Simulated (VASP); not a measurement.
# NiSb: single point with PBE+U

NiSb:

```
Ni Sb
1.0
     5.15570    2.47265    2.47265
     2.47265    5.15570    2.47265
     2.47265    2.47265    5.15570
Ni Sb
2 2
Direct
  0.00000 0.00000 0.00000
  0.50000 0.50000 0.50000
  0.25000 0.25000 0.25000
  0.75000 0.75000 0.75000
```

```
Program             : VASP 6.6.1
Task                : single point
Functional          : PBE
Potentials or basis : VASP PAW PBE potentials, release 64 (Ni, Sb)
Cutoff              : 600 eV
k mesh              : 6 × 6 × 6
Occupations         : fermi-dirac, width 0.0251 eV
Spin                : collinear spin, ferromagnetic start
Starting moments    : [3.0, 3.0, 0.0, 0.0] μB
Hubbard terms       : Ni d U = 1.99 eV
```

The pressure is -1.1 GPa, the band gap on the k mesh is zero (filled and empty bands overlap) and the net moment is 0.00 μB per cell. The valence electrons inside the program's atomic spheres are Ni 9.36; Sb 2.40.

Levels at points of the mesh, in eV from the Fermi level:
Spin up:
| k point | band 11 | band 12 | band 13 | band 14 | band 15 | band 16 | band 17 | band 18 | band 19 | band 20 |
| --- | --- | --- | --- | --- | --- | --- | --- | --- | --- | --- |
| (0.00, 0.00, 0.00) | -1.56 | -1.56 | -1.21 | 2.09 | 2.09 | 2.95 | 3.51 | 3.51 | 4.83 | 5.48 |
| (0.50, 0.00, 0.00) | -1.59 | -1.59 | -1.41 | -1.41 | 0.53 | 0.53 | 0.83 | 0.83 | 3.88 | 3.88 |
| (0.50, 0.50, 0.00) | -1.48 | -1.46 | -1.44 | -1.35 | -0.75 | -0.68 | 1.95 | 3.85 | 3.89 | 5.52 |
| (0.50, 0.50, 0.50) | -1.78 | -1.78 | -0.49 | -0.49 | 2.70 | 2.70 | 2.70 | 2.70 | 5.99 | 5.99 |
Spin down:
```tsv
k point	band 11	band 12	band 13	band 14	band 15	band 16	band 17	band 18	band 19	band 20
(0.00, 0.00, 0.00)	-1.56	-1.56	-1.21	2.09	2.09	2.95	3.51	3.51	4.83	5.48
(0.50, 0.00, 0.00)	-1.59	-1.59	-1.41	-1.41	0.53	0.53	0.83	0.83	3.88	3.88
(0.50, 0.50, 0.00)	-1.48	-1.46	-1.44	-1.35	-0.75	-0.68	1.95	3.85	3.89	5.52
(0.50, 0.50, 0.50)	-1.78	-1.78	-0.49	-0.49	2.70	2.70	2.70	2.70	5.99	5.99
```

Eigenvalues of the final occupation matrices:
```tsv
site	spin	trace	eigenvalues
site 1 d	1	4.29	0.79 0.79 0.91 0.91 0.91
site 1 d	2	4.29	0.79 0.79 0.91 0.91 0.91
site 2 d	1	4.29	0.79 0.79 0.91 0.91 0.91
site 2 d	2	4.29	0.79 0.79 0.91 0.91 0.91
```

Wall time 8.3 min on 1 thread of Intel Xeon 8259CL (shared host), peak memory 0.5 GiB.

Caveat: the moments typed at the start vanished in this run; spin-orbit coupling is left out, which moves the levels of the heavy elements; the U is typed as a test and isn't derived for this compound. The state reached can hang on the start; a lower one may exist.
